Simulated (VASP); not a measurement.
## Al: single point with PBE

Crystal: Al.

```
Al
1.0
     3.24223    0.00000    0.00000
    -1.62112    2.80786    0.00000
     0.00000    0.00000    9.49701
Al
4
Direct
  0.00000 0.00000 0.00000
  0.33333 0.66667 0.25000
  0.00000 0.00000 0.50000
  0.66667 0.33333 0.75000
```

This cell differs from its parent crystal: Tl replaced by Al, lengths x 0.901, strained.

- Program: VASP 6.6.1
- Task: single point
- Functional: PBE
- Potentials or basis: VASP PAW PBE potentials, release 64 (Al)
- Cutoff: 520 eV
- k mesh: 6 × 6 × 2
- Occupations: gaussian, width 0.1 eV
- Spin: no spin polarisation
- Dipole correction: no
- Further INCAR settings: ALGO = Normal; EDIFF = 1e-06; NBANDS = 14

```
Pressure               : -10.7 GPa
Band gap on the k mesh : zero (bands 6 and 7 overlap by 6.32 eV)
```

Stress tensor (GPa, compression positive):
```
-10.54   0.00   0.00
  0.00 -10.54   0.00
  0.00   0.00 -10.87
```

Levels at points of the mesh, in eV from the Fermi level:
| k point | band 3 | band 4 | band 5 | band 6 | band 7 | band 8 | band 9 | band 10 |
| --- | --- | --- | --- | --- | --- | --- | --- | --- |
| (0.00, 0.00, 0.00) | -8.09 | -3.41 | -3.19 | 4.38 | 4.40 | 6.84 | 6.84 | 7.36 |
| (0.50, 0.00, 0.00) | -3.74 | -3.59 | -3.38 | -3.31 | 0.72 | 1.28 | 1.34 | 1.37 |
| (0.00, 0.00, 0.50) | -6.09 | -6.09 | 0.22 | 0.22 | 7.10 | 7.10 | 7.10 | 7.10 |
| (0.50, 0.00, 0.50) | -4.46 | -4.46 | -1.80 | -1.80 | -1.29 | -1.29 | 3.50 | 3.50 |

Run time: 5.5 s on 1 thread of Intel(R) Xeon(R) Platinum 8559C (Emerald Rapids), on a shared host, peak memory 0.18 GiB.

Caveat: the k points lie up to 0.37 Å⁻¹ apart, too coarse for converged energies and pressures of a metal; the cell differs from its parent crystal (Tl replaced by Al, lengths x 0.901, strained).
